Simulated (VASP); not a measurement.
Mg4HO8 (a cell with a defect): single point with PBE

Mg4HO8 (a cell with a defect):

```
Mg O H
1.0
    -3.20617   -1.85108    3.48677
     3.20617   -1.85108    3.48677
     0.00000    3.70216    3.48677
Mg O H
4 8 1
Cartesian
  0.0000 -1.8511 3.4868
  0.0000 0.0000 0.0000
  1.6031 0.9255 3.4868
  -1.6031 0.9255 3.4868
  0.0000 0.0000 4.4863
  0.0000 -1.8511 7.9730
  -1.6031 0.9255 7.9730
  1.6031 0.9255 7.9730
  0.0000 0.0000 5.9741
  0.0000 1.8511 2.4873
  1.6031 -0.9255 2.4873
  -1.6031 -0.9255 2.4873
  0.0000 -0.4628 5.2303
```

* Program: VASP 6.6.1
* Task: single point
* Functional: PBE
* Potentials or basis: VASP PAW PBE potentials, release 64 (Mg, O, H)
* Cutoff: 520 eV
* k mesh: 6 × 6 × 6
* Occupations: gaussian, width 0.05 eV
* Spin: no spin polarisation
* Dipole correction: no
* Charge: 1
* Further INCAR settings: ALGO = Normal; EDIFF = 1e-06; NBANDS = 40; NELECT = 56.0

| Quantity | Value |
| --- | --- |
| Largest force | 19.388 eV/Å |

Forces on the atoms (eV/Å):
```
Mg    0.000  -0.490  -0.586
Mg    0.000  -0.068   0.002
Mg   -0.298   0.045   0.258
Mg    0.298   0.045   0.258
O     0.000   8.790 -17.281
O     0.000   0.057  -0.087
O     0.064   0.070   0.027
O    -0.064   0.070   0.027
O     0.000   8.624  17.309
O     0.000   0.011  -0.062
O    -0.002   0.094   0.049
O     0.002   0.094   0.049
H     0.000 -17.343   0.038
```

Levels at points of the mesh, in eV from the Fermi level:
| k point | band 25 | band 26 | band 27 | band 28 | band 29 | band 30 | band 31 | band 32 |
| --- | --- | --- | --- | --- | --- | --- | --- | --- |
| (0.00, 0.00, 0.00) | -1.42 | -0.53 | -0.52 | -0.25 | 0.54 | 3.45 | 3.45 | 4.17 |
| (0.50, 0.00, 0.00) | -1.19 | -1.06 | -0.66 | -0.51 | 0.79 | 3.58 | 3.79 | 3.93 |
| (0.00, 0.00, 0.50) | -1.09 | -1.06 | -0.68 | -0.53 | 0.79 | 3.57 | 3.78 | 3.95 |
| (0.50, 0.50, 0.00) | -1.15 | -1.03 | -1.01 | -0.73 | 0.75 | 3.26 | 3.83 | 4.28 |
| (0.50, 0.00, 0.50) | -1.17 | -1.11 | -0.99 | -0.71 | 0.76 | 3.27 | 3.83 | 4.28 |
| (0.50, 0.50, 0.50) | -1.27 | -1.25 | -0.36 | -0.32 | 0.28 | 2.93 | 4.08 | 4.09 |

Run time: 8.8 min on 1 thread of Oxide Virtual Turin-like Processor, with other jobs on the host, peak memory 0.37 GiB.

Caveat: the cell carries a net charge on a neutralising background, which shifts energy and pressure; the cell is charged against a uniform background, so pressure and absolute levels hang on convention.
